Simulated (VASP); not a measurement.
Runs of VASP 6.6.1 on Ta. The structure is that of space group Im-3m (No. 229), or close to it. The cells are those of the table. 

| cell | gap on the mesh (eV) | pressure (GPa) |
| --- | --- | --- |
| a = 2.874 Å, angles 109.9, 109.9, 108.7°, 1 atom | none | -1.9 |
| a = 2.890 Å, angles 107.9, 107.9, 112.7°, 1 atom | none | -4.1 |
| a = 2.832 Å, angles 109.9, 109.9, 108.7°, 1 atom | none | (b) |
| a = 2.832 Å, angles 108.7, 108.7, 111.1°, 1 atom | none | (a) |
| a = 2.861 Å, angles 110.7, 110.7, 107.0°, 1 atom | none | 1.5 |

Alike in all rows: task single point; level r2SCAN; potentials or basis VASP PAW PBE potentials, release 64 (Ta_pv); no spin polarisation; k mesh 20 × 20 × 20; cutoff (eV) 520; smearing gaussian 0.15 eV.

Problem. Fill in the values left out.

Solution. (a) 8.0; (b) 7.8.

Caveats: the PAW data sets were made with another functional, which shifts forces and pressure a little; spin-orbit coupling is left out, which moves the levels of the heavy elements; the cell stands under pressure (at least some runs); the stress differs along the axes, from -6 to -1 GPa (at least some runs); the stress differs along the axes, from -2 to 3 GPa (at least some runs).

A k mesh can miss the band edges, and the runs leave out spin-orbit coupling on Ta.

A gap of «none» marks levels without a gap at the run's occupations.

Timing: 5 timed runs behind this (r2SCAN single point) needed 2.8 to 16 min of wall time each (median 3.2 min), on one MPI rank of Intel Xeon 8481C or virtual AMD Turin. Launch command: `mpirun -np 1 vasp_std > vasp.out`. The hosts were shared, so the times are rough.
